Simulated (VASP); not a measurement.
# DyBe (Cmcm) in VASP: single point with PBE

Aim: the single point of DyBe with PBE.

All numbers are computed with VASP 6.6.1; they aren't measurements. Logs are shortened: lines on timing, memory, paths and dates and some standing lists are left out, and cuts for length are marked.

## (1) The cell of the first run

The typed cell holds 4 atoms: a = 4.719 Å, b = 4.719 Å, c = 4.032 Å, α = 90.00°, β = 90.00°, γ = 120.05°.

The cell was generated, and may not be a known phase.

## (2) Single point, PBE

INCAR reads:

```
SYSTEM = DyBe
ALGO     = Normal         ! electronic algorithm
EDIFF    = 1E-6           ! SCF threshold, eV
ENCUT    = 600            ! plane-wave cutoff, eV
GGA      = PE             ! functional
GGA_COMPAT= .False.      
ISIF     = 2              ! what is computed and relaxed
ISMEAR   = 0              ! smearing method
LASPH    = .True.         ! aspherical terms in the spheres
LCHARG   = .True.         ! write CHGCAR
LELF     = .True.         ! ELF
LMAXMIX  = 6              ! l up to which the mixer works
LREAL    = .False.        ! projectors in reciprocal space
LVHAR    = .True.       
LWAVE    = .False.        ! write WAVECAR
NBANDS   = 19             ! bands
NELM     = 200            ! most SCF steps
PREC     = Accurate       ! precision mode
SIGMA    = 0.1            ! smearing width, eV
```

KPOINTS reads:

```
k-points
0
Gamma
  10 10 10
  0 0 0
```

POSCAR reads:

```
DyBe
1.0
    2.3578117784     -4.0880529117      0.0000000000
    2.3578117784      4.0880529117      0.0000000000
    0.0000000000      0.0000000000      4.0321413269
Dy Be
2 2
Direct
    0.1665483723      0.8334516277      0.7500000000
    0.8334516277      0.1665483723      0.2500000000
    0.4996975833      0.5003024167      0.7500000000
    0.5003024167      0.4996975833      0.2500000000
```

Potentials or basis: VASP PAW PBE potentials, release 64 (Dy_3, Be), 4f in core.

Command:

```bash
> cat potpaw_PBE.64/Dy_3/POTCAR potpaw_PBE.64/Be/POTCAR > POTCAR
> mpirun -np 1 vasp_std > vasp.out
```

OUTCAR:

```text
SYSTEM = DyBe
   EDIFF = 1E-6
   ENCUT = 600
   GGA = PE
   ISIF = 2
   ISMEAR = 0
   LASPH = .True.
   LREAL = .False.
   NELM = 200
   PREC = Accurate

 ion  position               nearest neighbor table
   1  0.167  0.833  0.750-   3 2.72   3 2.72   3 2.72   2 3.39   2 3.39   2 3.39   2 3.39   2 3.39
                             2 3.39
   2  0.833  0.167  0.250-   4 2.72   4 2.72   4 2.72   1 3.39   1 3.39   1 3.39   1 3.39   1 3.39
                             1 3.39
   3  0.500  0.500  0.750-   4 2.02   4 2.02   1 2.72   1 2.72   1 2.72
   4  0.500  0.500  0.250-   3 2.02   3 2.02   2 2.72   2 2.72   2 2.72

  LATTYP: Found a base centered orthorhombic cell.
 ALAT       =     4.7156235568
 B/A-ratio  =     1.7338334422
 C/A-ratio  =     0.8550600527

  Lattice vectors:

 A1 = (   2.3578117784,  -4.0880529117,   0.0000000000)
 A2 = (   2.3578117784,   4.0880529117,   0.0000000000)
 A3 = (   0.0000000000,   0.0000000000,   4.0321413269)

Analysis of symmetry for initial positions (statically):
=====================================================================
 Subroutine PRICEL returns:
 Original cell was already a primitive cell.

 Routine SETGRP: Setting up the symmetry group for a
 base centered orthorhombic supercell.

 Subroutine GETGRP returns: Found  8 space group operations
 (whereof  4 operations were pure point group operations)
 out of a pool of  8 trial point group operations.

The static configuration has the point symmetry C_2h.
 The point group associated with its full space group is D_2h.

Analysis of symmetry for dynamics (positions and initial velocities):
=====================================================================
 Subroutine PRICEL returns:
 Original cell was already a primitive cell.

 Routine SETGRP: Setting up the symmetry group for a
 base centered orthorhombic supercell.

 Subroutine GETGRP returns: Found  8 space group operations
 (whereof  4 operations were pure point group operations)
 out of a pool of  8 trial point group operations.

The dynamic configuration has the point symmetry C_2h.
 The point group associated with its full space group is D_2h.

 Subroutine INISYM returns: Found  8 space group operations
 (whereof  4 operations are pure point group operations),
 and found     1 'primitive' translations

----------------------------------------------------------------------------------------

                                     Primitive cell

  volume of cell :      77.7305

  direct lattice vectors                    reciprocal lattice vectors
     2.357811778 -4.088052912  0.000000000     0.212061032 -0.122307615  0.000000000
     2.357811778  4.088052912  0.000000000     0.212061032  0.122307615  0.000000000
     0.000000000  0.000000000  4.032141327     0.000000000  0.000000000  0.248007180

  length of vectors
     4.719264031  4.719264031  4.032141327     0.244804073  0.244804073  0.248007180

  position of ions in fractional coordinates (direct lattice)
     0.166548372  0.833451628  0.750000000
     0.833451628  0.166548372  0.250000000
     0.499697583  0.500302417  0.750000000
     0.500302417  0.499697583  0.250000000

  ion indices of the primitive-cell ions
   primitive index   ion index
                 1           1
                 2           2
                 3           3
                 4           4

----------------------------------------------------------------------------------------

 KPOINTS: k-points

Automatic generation of k-mesh.
 Grid dimensions read from file:
 generate k-points for:   10   10   10

 Generating k-lattice:

  Cartesian coordinates                     Fractional coordinates (reciprocal lattice)
     0.021206103 -0.012230761  0.000000000     0.100000000  0.000000000  0.000000000
     0.021206103  0.012230761  0.000000000     0.000000000  0.100000000  0.000000000
     0.000000000  0.000000000  0.024800718     0.000000000  0.000000000  0.100000000

  Length of vectors
     0.024480407  0.024480407  0.024800718

  Shift w.r.t. Gamma in fractional coordinates (k-lattice)
     0.000000000  0.000000000  0.000000000

 Subroutine IBZKPT returns following result:
 ===========================================

 Found    186 irreducible k-points:

 Following reciprocal coordinates:
            Coordinates               Weight
  0.000000  0.000000  0.000000      1.000000
  0.100000  0.000000  0.000000      4.000000
  0.200000  0.000000  0.000000      4.000000
  0.300000 -0.000000  0.000000      4.000000
  0.400000 -0.000000  0.000000      4.000000
  0.500000 -0.000000  0.000000      2.000000
[... 16 lines left out ...]
  0.300000  0.300000  0.000000      2.000000
  0.400000  0.300000  0.000000      4.000000
 [... further k-points ...]
   k-points           NKPTS =    186   k-points in BZ     NKDIM =    186   number of bands    NBANDS=     19
   number of dos      NEDOS =    301   number of ions     NIONS =      4
   total plane-waves  NPLWV =  51200
   dimension x,y,z NGX =    40 NGY =   40 NGZ =   32
   dimension x,y,z NGXF=    80 NGYF=   80 NGZF=   64
   ions per type =               2   2
   NGX,Y,Z   is equivalent  to a cutoff of  14.09, 14.09, 13.19 a.u.
   NGXF,Y,Z  is equivalent  to a cutoff of  28.18, 28.18, 26.39 a.u.
 SYSTEM =  DyBe
   PREC   = accura    normal or accurate (medium, high low for compatibility)
   ISTART =      0    job   : 0-new  1-cont  2-samecut
   ICHARG =      2    charge: 1-file 2-atom 10-const
   ISPIN  =      1    spin polarized calculation?
   LNONCOLLINEAR =      F non collinear calculations
   LSORBIT =      F    spin-orbit coupling
   LASPH  =      T    aspherical Exc in radial PAW
   ENCUT  =  600.0 eV  44.10 Ry    6.64 a.u.   9.43  9.43  8.05*2*pi/ulx,y,z
   NELM   =    200;   NELMIN=  2; NELMDL= -5     # of ELM steps
   EDIFF  = 0.1E-05   stopping-criterion for ELM
   LREAL  =      F    real-space projection
   EDIFFG = 0.1E-04   stopping-criterion for IOM
   NSW    =      0    number of steps for IOM
   IBRION =     -1    ionic relax: 0-MD 1-quasi-New 2-CG
   NFREE  =      0    steps in history (QN), initial steepest desc. (CG)
   ISIF   =      2    stress and relaxation
   ISYM   =      2    0-nonsym 1-usesym 2-fastsym
   POTIM  = 0.5000    time-step for ionic-motion
   TEBEG  =    0.0;   TEEND  =   0.0 temperature during run
   PSTRESS=    0.0 pullay stress
   NELECT =      22.0000    total number of electrons
   NUPDOWN=      -1.0000    fix difference up-down
   EMIN   =  10.00;   EMAX   =-10.00  energy-range for DOS
   EFERMI =   0.00;   METHOD = LEGACY
   ISMEAR =     0;   SIGMA  =   0.10  broadening in eV -4-tet -1-fermi 0-gaus
   EFERMI_NEDOS =   21; number of points for ismear=-14 and -15
   IALGO  =     38    algorithm
   IMIX   =      4    mixing-type and parameters
     AMIX     =   0.40;   BMIX     =  1.00
     AMIX_MAG =   1.60;   BMIX_MAG =  1.00
  volume/ion in A,a.u.               =      19.43       131.14
  Fermi-wavevector in a.u.,A,eV,Ry     =   1.074860  2.031191 15.719140  1.155324
  Thomas-Fermi vector in A             =   2.210700
   LORBIT       =      0    0 simple, 1 ext, 2 COOP (PROOUT), +10 PAW based schemes
   GGA     = PE    functional components
   LHFCALC =     F    Hartree Fock is set to
   AEXX    =    0.0000 exact exchange contribution
   IVDW    =     0    specifies the selected vdW correction
   LEPSILON=     F    determine dielectric tensor
   LRPA    =     F    only Hartree local field effects (RPA)
 non-spin polarized calculation
 Gauss-broadening in eV      SIGMA  =   0.10
  energy-cutoff  :      600.00
  volume of cell :       77.73
 maximum number of plane-waves:      2618
 NGX is ok and might be reduce to    40

 number of electron      22.0000000 magnetization

 Free energy of the ion-electron system (eV)
  ---------------------------------------------------
  ext. energy  EPLUGINS =         0.00000000
  ---------------------------------------------------
  free energy    TOTEN  =       -16.55431981 eV

  energy without entropy =      -16.54575655  energy(sigma->0) =      -16.55003818

 E-fermi :   3.5266     XC(G=0): -10.1148

 val. band max:        3.5044414033   @ k =   0.3000  -0.0000   0.4000
 cond. band min:       3.5312979792   @ k =   0.1000   0.0000   0.2000
 fundamental gap:      0.0268565759
 Fermi energy:         3.5265666866

 k-point     1 :       0.0000    0.0000    0.0000
  band No.  band energies     occupation
      1     -19.6610      2.00000
      2     -19.6592      2.00000
      3     -19.6339      2.00000
      4     -19.2743      2.00000
      5     -19.2741      2.00000
      6     -19.1847      2.00000
[... 11 lines left out ...]
     18       8.0575      0.00000
     19      10.3680      0.00000

 k-point     2 :       0.1000    0.0000    0.0000
  band No.  band energies     occupation
      1     -19.6687      2.00000
      2     -19.6577      2.00000
      3     -19.6242      2.00000
      4     -19.2828      2.00000
      5     -19.2673      2.00000
      6     -19.1946      2.00000
[... 11 lines left out ...]
     18       8.3869      0.00000
     19       9.9746      0.00000

 k-point     3 :       0.2000    0.0000    0.0000
  band No.  band energies     occupation
      1     -19.6887      2.00000
      2     -19.6523      2.00000
      3     -19.5965      2.00000
      4     -19.3054      2.00000
      5     -19.2506      2.00000
      6     -19.2228      2.00000
[... 11 lines left out ...]
     18       9.0326      0.00000
     19       9.0436      0.00000

 k-point     4 :       0.3000   -0.0000    0.0000
  band No.  band energies     occupation
      1     -19.7115      2.00000
      2     -19.6447      2.00000
      3     -19.5551      2.00000
      4     -19.3342      2.00000
      5     -19.2649      2.00000
      6     -19.2318      2.00000
[... 11 lines left out ...]
     18       8.3920      0.00000
     19       9.1918      0.00000

 k-point     5 :       0.4000   -0.0000    0.0000
  band No.  band energies     occupation
      1     -19.7286      2.00000
      2     -19.6375      2.00000
      3     -19.5095      2.00000
      4     -19.3583      2.00000
      5     -19.3111      2.00000
      6     -19.2179      2.00000
[... 11 lines left out ...]
     18       7.5972      0.00000
     19       8.5415      0.00000
[... 334 lines left out ...]
      2     -19.6400      2.00000
      3     -19.5706      2.00000
      4     -19.3286      2.00000
      5     -19.2492      2.00000
      6     -19.2358      2.00000
[... 11 lines left out ...]
     18       8.8156      0.00000
     19       9.0819      0.00000

 k-point    22 :      -0.2000    0.2000    0.0000
  band No.  band energies     occupation
      1     -19.6874      2.00000
      2     -19.6534      2.00000
      3     -19.5965      2.00000
      4     -19.3055      2.00000
      5     -19.2506      2.00000
      6     -19.2229      2.00000
[... 11 lines left out ...]
     18       9.0127      0.00000
     19       9.0445      0.00000

 k-point    23 :       0.3000    0.3000    0.0000
  band No.  band energies     occupation
      1     -19.7795      2.00000
      2     -19.5285      2.00000
      3     -19.4585      2.00000
      4     -19.4391      2.00000
      5     -19.3819      2.00000
      6     -19.1922      2.00000
[... 11 lines left out ...]
     18       7.3507      0.00000
     19       7.3936      0.00000

 k-point    24 :       0.4000    0.3000    0.0000
  band No.  band energies     occupation
      1     -19.7792      2.00000
      2     -19.5283      2.00000
      3     -19.4587      2.00000
      4     -19.4389      2.00000
      5     -19.3821      2.00000
      6     -19.1923      2.00000
[... 11 lines left out ...]
     18       7.3459      0.00000
     19       7.3931      0.00000

 [... further k-points ...]
[... 5 lines left out ...]
  --------------------------------------------------------------------------------------
  -------------------------------------------------------------------------------------
  Total        0.1329187      0.1362345      0.1078551      0.0000000     -0.0000000      0.0000000
  in kB        2.7397142      2.8080592      2.2231045      0.0000000     -0.0000000      0.0000000
  external PRESSURE =       2.5902927 kB  Pullay stress =       0.0000000 kB

 VOLUME and BASIS-vectors are now :
 -----------------------------------------------------------------------------
  energy-cutoff  :      600.00
  volume of cell :       77.73
      direct lattice vectors                 reciprocal lattice vectors
     2.357811778 -4.088052912  0.000000000     0.212061032 -0.122307615  0.000000000
     2.357811778  4.088052912  0.000000000     0.212061032  0.122307615  0.000000000
     0.000000000  0.000000000  4.032141327     0.000000000  0.000000000  0.248007180

 POSITION                                       TOTAL-FORCE (eV/Angst)
 -----------------------------------------------------------------------------------
      2.35781      2.72634      3.02411         0.000000     -0.001298     -0.000000
      2.35781     -2.72634      1.00804         0.000000      0.001298      0.000000
      2.35781      0.00247      3.02411         0.000000     -0.001383     -0.000000
      2.35781     -0.00247      1.00804         0.000000      0.001383     -0.000000
 -----------------------------------------------------------------------------------
    total drift:                                0.000000      0.000000      0.000000

  FREE ENERGIE OF THE ION-ELECTRON SYSTEM (eV)
  ---------------------------------------------------
  free  energy   TOTEN  =       -16.5543198079 eV

  energy  without entropy=      -16.5457565512  energy(sigma->0) =      -16.55003818
```

Run time: 2.1 min. Hardware: 1 thread of Intel Xeon 6975P-C (Granite Rapids), shared host; peak memory 0.45 GiB.

Results:

```
Free energy            : -16.5543 eV
Pressure               : 0.3 GPa
Band gap on the k mesh : zero (bands 11 and 12 overlap by 1.67 eV)
```

Levels at points of the mesh, in eV from the Fermi level:
| k point | band 8 | band 9 | band 10 | band 11 | band 12 | band 13 | band 14 | band 15 |
| --- | --- | --- | --- | --- | --- | --- | --- | --- |
| (0.00, 0.00, 0.00) | -1.70 | -1.69 | -1.38 | -0.17 | 1.35 | 1.67 | 1.68 | 1.98 |
| (0.50, 0.00, 0.00) | -3.48 | -1.26 | -1.11 | -0.46 | 1.20 | 1.54 | 2.00 | 2.63 |
| (0.50, 0.50, 0.00) | -3.49 | -1.26 | -1.11 | -0.46 | 1.21 | 1.53 | 2.00 | 2.62 |
| (0.00, 0.00, 0.50) | -4.26 | -1.10 | -1.10 | -1.10 | -1.10 | 3.71 | 3.71 | 3.98 |
| (0.50, 0.00, 0.50) | -3.71 | -0.87 | -0.87 | 0.24 | 0.24 | 1.58 | 1.58 | 2.11 |
| (0.50, 0.50, 0.50) | -3.71 | -0.87 | -0.87 | 0.24 | 0.24 | 1.58 | 1.58 | 2.11 |

Caveat: spin-orbit coupling is left out, which moves the levels of the heavy elements; the 4f electrons are frozen in the core, so they carry no moment and show no levels.

The gap in the log of VASP goes by the Fermi energy; the results here count the filled bands.